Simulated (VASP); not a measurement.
# SmF (P4/mmm) in VASP: single point with PBE

Aim: the single point of SmF with PBE.

All numbers are computed with VASP 6.6.1; they aren't measurements. Logs are shortened: lines on timing, memory, paths and dates and some standing lists are left out, and cuts for length are marked.

**1. The cell of the first run**

The structure is tetragonal, space group P4/mmm (No. 123). Conventional cell: a = 3.293 Å, b = 3.293 Å, c = 3.326 Å, α = 90.00°, β = 90.00°, γ = 90.00°. Within 3.8 Å of Sm (site symmetry 4/mmm) lie 8 F at 2.86 Å and 6 Sm at 3.29 to 3.33 Å. F (site symmetry 4/mmm) has 8 Sm at 2.86 Å and 6 F at 3.29 to 3.33 Å within 3.8 Å.

**2. Single point, PBE**

File POSCAR:

```
SmF
1.0
    3.2932283495      0.0000000000      0.0000000000
    0.0000000000      3.2932283495      0.0000000000
    0.0000000000      0.0000000000      3.3261665235
Sm F
1 1
Direct
    0.5000000000      0.5000000000      0.5000000000
    0.0000000000      0.0000000000      0.0000000000
```

File INCAR.step1:

```
SYSTEM = SmF
ALGO = Normal
EDIFF = 1E-6
ENCUT = 520
GGA = PE
ISIF = 2
ISMEAR = 0
LASPH = .TRUE.
LCHARG = .TRUE.
LMAXMIX = 6
LREAL = .FALSE.
LWAVE = .FALSE.
NBANDS = 18
NELM = 80
PREC = Accurate
SIGMA = 0.1
```

File KPOINTS.step1:

```
k-points
0
G
  18 18 14
  0 0 0
```

File INCAR.step2:

```
SYSTEM = SmF
ALGO = Normal
EDIFF = 1E-6
ENCUT = 520
GGA = PE
ICHARG = 11
ISIF = 2
ISMEAR = -5
LASPH = .TRUE.
LCHARG = .FALSE.
LMAXMIX = 6
LORBIT = 10
LREAL = .FALSE.
LWAVE = .FALSE.
NBANDS = 18
NEDOS = 1001
NELM = 80
PREC = Accurate
SIGMA = 0.1
```

File KPOINTS.step2:

```
k-points
0
G
  27 27 21
  0 0 0
```

Potentials or basis: VASP PAW PBE potentials, release 64 (Sm, F).

Started as:

```console
$ cat potpaw_PBE.64/Sm/POTCAR potpaw_PBE.64/F/POTCAR > POTCAR
$ cp INCAR.step1 INCAR
$ cp KPOINTS.step1 KPOINTS
$ mpirun -np 1 vasp_std > vasp.out
$ cp INCAR.step2 INCAR
$ cp KPOINTS.step2 KPOINTS
$ mpirun -np 1 vasp_std > vasp.out
```

OUTCAR:

```text
SYSTEM = SmF
   EDIFF = 1E-6
   ENCUT = 520
   GGA = PE
   ICHARG = 11
   ISIF = 2
   ISMEAR = -5
   LASPH = .TRUE.
   LORBIT = 10
   LREAL = .FALSE.
   NELM = 80
   PREC = Accurate

 ion  position               nearest neighbor table
   1  0.500  0.500  0.500-
   2  0.000  0.000  0.000-

  LATTYP: Found a simple tetragonal cell.
 ALAT       =     3.2932283495
 C/A-ratio  =     1.0100017887

  Lattice vectors:

 A1 = (   3.2932283495,   0.0000000000,   0.0000000000)
 A2 = (   0.0000000000,   3.2932283495,   0.0000000000)
 A3 = (   0.0000000000,   0.0000000000,   3.3261665235)

Analysis of symmetry for initial positions (statically):
=====================================================================
 Subroutine PRICEL returns:
 Original cell was already a primitive cell.

 Routine SETGRP: Setting up the symmetry group for a
 simple tetragonal supercell.

 Subroutine GETGRP returns: Found 16 space group operations
 (whereof 16 operations were pure point group operations)
 out of a pool of 16 trial point group operations.

The static configuration has the point symmetry D_4h.

Analysis of symmetry for dynamics (positions and initial velocities):
=====================================================================
 Subroutine PRICEL returns:
 Original cell was already a primitive cell.

 Routine SETGRP: Setting up the symmetry group for a
 simple tetragonal supercell.

 Subroutine GETGRP returns: Found 16 space group operations
 (whereof 16 operations were pure point group operations)
 out of a pool of 16 trial point group operations.

The dynamic configuration has the point symmetry D_4h.

 Subroutine INISYM returns: Found 16 space group operations
 (whereof 16 operations are pure point group operations),
 and found     1 'primitive' translations

----------------------------------------------------------------------------------------

                                     Primitive cell

  volume of cell :      36.0734

  direct lattice vectors                    reciprocal lattice vectors
     3.293228350  0.000000000  0.000000000     0.303653404  0.000000000  0.000000000
     0.000000000  3.293228350  0.000000000     0.000000000  0.303653404  0.000000000
     0.000000000  0.000000000  3.326166523     0.000000000  0.000000000  0.300646403

  length of vectors
     3.293228350  3.293228350  3.326166523     0.303653404  0.303653404  0.300646403

  position of ions in fractional coordinates (direct lattice)
     0.500000000  0.500000000  0.500000000
     0.000000000  0.000000000  0.000000000

  ion indices of the primitive-cell ions
   primitive index   ion index
                 1           1
                 2           2

----------------------------------------------------------------------------------------

 KPOINTS: k-points

Automatic generation of k-mesh.
 Grid dimensions read from file:
 generate k-points for:   27   27   21

 Generating k-lattice:

  Cartesian coordinates                     Fractional coordinates (reciprocal lattice)
     0.011246422  0.000000000  0.000000000     0.037037037  0.000000000  0.000000000
     0.000000000  0.011246422  0.000000000     0.000000000  0.037037037  0.000000000
     0.000000000  0.000000000  0.014316495     0.000000000  0.000000000  0.047619048

  Length of vectors
     0.011246422  0.011246422  0.014316495

  Shift w.r.t. Gamma in fractional coordinates (k-lattice)
     0.000000000  0.000000000  0.000000000

 TETIRR: Found  22915 inequivalent tetrahedra from    91854

 Subroutine IBZKPT returns following result:
 ===========================================

 Found   1155 irreducible k-points:

 Following reciprocal coordinates:
            Coordinates               Weight
  0.000000  0.000000  0.000000      1.000000
  0.037037  0.000000  0.000000      4.000000
  0.074074  0.000000  0.000000      4.000000
  0.111111  0.000000  0.000000      4.000000
  0.148148  0.000000  0.000000      4.000000
  0.185185  0.000000  0.000000      4.000000
[... 16 lines left out ...]
  0.333333  0.037037  0.000000      8.000000
  0.370370  0.037037  0.000000      8.000000
 [... further k-points ...]
   k-points           NKPTS =   1155   k-points in BZ     NKDIM =   1155   number of bands    NBANDS=     18
   number of dos      NEDOS =   1001   number of ions     NIONS =      2
   total plane-waves  NPLWV =  16128
   dimension x,y,z NGX =    24 NGY =   24 NGZ =   28
   dimension x,y,z NGXF=    48 NGYF=   48 NGZF=   56
   ions per type =               1   1
   NGX,Y,Z   is equivalent  to a cutoff of  12.12, 12.12, 13.99 a.u.
   NGXF,Y,Z  is equivalent  to a cutoff of  24.23, 24.23, 27.99 a.u.
 SYSTEM =  SmF
   PREC   = accura    normal or accurate (medium, high low for compatibility)
   ISTART =      0    job   : 0-new  1-cont  2-samecut
   ICHARG =     11    charge: 1-file 2-atom 10-const
   ISPIN  =      1    spin polarized calculation?
   LNONCOLLINEAR =      F non collinear calculations
   LSORBIT =      F    spin-orbit coupling
   LASPH  =      T    aspherical Exc in radial PAW
   ENCUT  =  520.0 eV  38.22 Ry    6.18 a.u.   6.12  6.12  6.18*2*pi/ulx,y,z
   NELM   =     80;   NELMIN=  2; NELMDL=  0     # of ELM steps
   EDIFF  = 0.1E-05   stopping-criterion for ELM
   LREAL  =      F    real-space projection
   EDIFFG = 0.1E-04   stopping-criterion for IOM
   NSW    =      0    number of steps for IOM
   IBRION =     -1    ionic relax: 0-MD 1-quasi-New 2-CG
   NFREE  =      0    steps in history (QN), initial steepest desc. (CG)
   ISIF   =      2    stress and relaxation
   ISYM   =      2    0-nonsym 1-usesym 2-fastsym
   POTIM  = 0.5000    time-step for ionic-motion
   TEBEG  =    0.0;   TEEND  =   0.0 temperature during run
   PSTRESS=    0.0 pullay stress
   NELECT =      23.0000    total number of electrons
   NUPDOWN=      -1.0000    fix difference up-down
   EMIN   =  10.00;   EMAX   =-10.00  energy-range for DOS
   EFERMI =   0.00;   METHOD = LEGACY
   ISMEAR =    -5;   SIGMA  =   0.10  broadening in eV -4-tet -1-fermi 0-gaus
   EFERMI_NEDOS =   21; number of points for ismear=-14 and -15
   IALGO  =     38    algorithm
   IMIX   =      4    mixing-type and parameters
     AMIX     =   0.40;   BMIX     =  1.00
     AMIX_MAG =   1.60;   BMIX_MAG =  1.00
  volume/ion in A,a.u.               =      18.04       121.72
  Fermi-wavevector in a.u.,A,eV,Ry     =   1.409034  2.662689 27.012701  1.985378
  Thomas-Fermi vector in A             =   2.531131
   LORBIT       =     10    0 simple, 1 ext, 2 COOP (PROOUT), +10 PAW based schemes
   GGA     = PE    functional components
   LHFCALC =     F    Hartree Fock is set to
   AEXX    =    0.0000 exact exchange contribution
   IVDW    =     0    specifies the selected vdW correction
   LEPSILON=     F    determine dielectric tensor
   LRPA    =     F    only Hartree local field effects (RPA)
 non-spin polarized calculation
 Fermi weights with tetrahedron method with Bloechl corrections
  energy-cutoff  :      520.00
  volume of cell :       36.07
 maximum number of plane-waves:       989

 number of electron      23.0000010 magnetization

 Free energy of the ion-electron system (eV)
  ---------------------------------------------------
  ext. energy  EPLUGINS =         0.00000000
  ---------------------------------------------------
  free energy    TOTEN  =        -9.77823088 eV

  energy without entropy =       -9.77823088  energy(sigma->0) =       -9.77823088

 E-fermi :   5.1509     XC(G=0): -10.6928

 val. band max:        5.1539314738   @ k =   0.3333   0.2963   0.3333
 cond. band min:       5.1473523389   @ k =   0.2593   0.2222   0.2857
 fundamental gap:     -0.0065791349
 Fermi energy:         5.1508578906

 k-point     1 :       0.0000    0.0000    0.0000
  band No.  band energies     occupation
      1     -34.9249      2.00000
      2     -20.5784      2.00000
      3     -14.2622      2.00000
      4     -14.1980      2.00000
      5     -14.1980      2.00000
      6      -1.7739      2.00000
[... 10 lines left out ...]
     17       5.3984      0.00000
     18       5.3984      0.00000

 k-point     2 :       0.0370    0.0000    0.0000
  band No.  band energies     occupation
      1     -34.9234      2.00000
      2     -20.5795      2.00000
      3     -14.2603      2.00000
      4     -14.2126      2.00000
      5     -14.1961      2.00000
      6      -1.7765      2.00000
[... 10 lines left out ...]
     17       5.3987      0.00000
     18       5.4032      0.00000

 k-point     3 :       0.0741    0.0000    0.0000
  band No.  band energies     occupation
      1     -34.9188      2.00000
      2     -20.5823      2.00000
      3     -14.2553      2.00000
      4     -14.2547      2.00000
      5     -14.1906      2.00000
      6      -1.8438      2.00000
[... 10 lines left out ...]
     17       5.3995      0.00000
     18       5.4197      0.00000

 k-point     4 :       0.1111    0.0000    0.0000
  band No.  band energies     occupation
      1     -34.9114      2.00000
      2     -20.5866      2.00000
      3     -14.3229      2.00000
      4     -14.2456      2.00000
      5     -14.1817      2.00000
      6      -1.9487      2.00000
[... 375 lines left out ...]
      4     -14.1680      2.00000
      5     -14.1238      2.00000
      6      -2.6659      2.00000
[... 10 lines left out ...]
     17       5.4686      0.00000
     18       7.0841      0.00000

 k-point    23 :       0.3333    0.0370    0.0000
  band No.  band energies     occupation
      1     -34.8354      2.00000
      2     -20.6354      2.00000
      3     -14.9335      2.00000
      4     -14.1524      2.00000
      5     -14.1091      2.00000
      6      -2.7891      2.00000
[... 10 lines left out ...]
     17       5.5946      0.00000
     18       7.6631      0.00000

 k-point    24 :       0.3704    0.0370    0.0000
  band No.  band energies     occupation
      1     -34.8243      2.00000
      2     -20.6437      2.00000
      3     -15.0150      2.00000
      4     -14.1388      2.00000
      5     -14.0961      2.00000
      6      -2.8926      2.00000
[... 10 lines left out ...]
     17       5.7610      0.00000
     18       8.2103      0.00000

 [... further k-points ...]

------------------------ aborting loop because EDIFF is reached ----------------------------------------

  FORCE on cell =-STRESS in cart. coord.  units (eV):
  Direction    XX          YY          ZZ          XY          YZ          ZX
  --------------------------------------------------------------------------------------
  -------------------------------------------------------------------------------------
  Total       -2.3491446     -2.3491446     -2.0520912      0.0000000     -0.0000000     -0.0000000
  in kB     -104.3356346   -104.3356346    -91.1422116      0.0000000     -0.0000000     -0.0000000
  external PRESSURE =     -99.9378269 kB  Pullay stress =       0.0000000 kB

 VOLUME and BASIS-vectors are now :
 -----------------------------------------------------------------------------
  energy-cutoff  :      520.00
  volume of cell :       36.07
      direct lattice vectors                 reciprocal lattice vectors
     3.293228350  0.000000000  0.000000000     0.303653404  0.000000000  0.000000000
     0.000000000  3.293228350  0.000000000     0.000000000  0.303653404  0.000000000
     0.000000000  0.000000000  3.326166523     0.000000000  0.000000000  0.300646403

 POSITION                                       TOTAL-FORCE (eV/Angst)
 -----------------------------------------------------------------------------------
      1.64661      1.64661      1.66308         0.000000      0.000000      0.000000
      0.00000      0.00000      0.00000         0.000000      0.000000      0.000000
 -----------------------------------------------------------------------------------
    total drift:                                0.000000      0.000000     -0.000000

  FREE ENERGIE OF THE ION-ELECTRON SYSTEM (eV)
  ---------------------------------------------------
  free  energy   TOTEN  =        -9.7782308819 eV

  energy  without entropy=       -9.7782308819  energy(sigma->0) =       -9.77823088

 total charge

# of ion       s       p       d       f       tot
--------------------------------------------------
    1        2.013   5.537   0.594   5.507  13.651
    2        1.749   4.281   0.000   0.000   6.030
--------------------------------------------------
tot          3.762   9.818   0.594   5.507  19.681
```

Wall time 6.4 min (1 thread of Intel Xeon 6975P-C (Granite Rapids), shared host); peak memory 0.97 GiB.

What came out:

* Valence electrons inside the program's atomic spheres: Sm 13.65; F 6.03

Caveat: spin-orbit coupling is left out, which moves the levels of the heavy elements; an odd number of electrons without spin polarisation forces a metal; a magnetic or distorted state may lie lower; the run has no spin polarisation; semilocal functionals describe open f shells poorly, which spoils levels, moments and volumes.
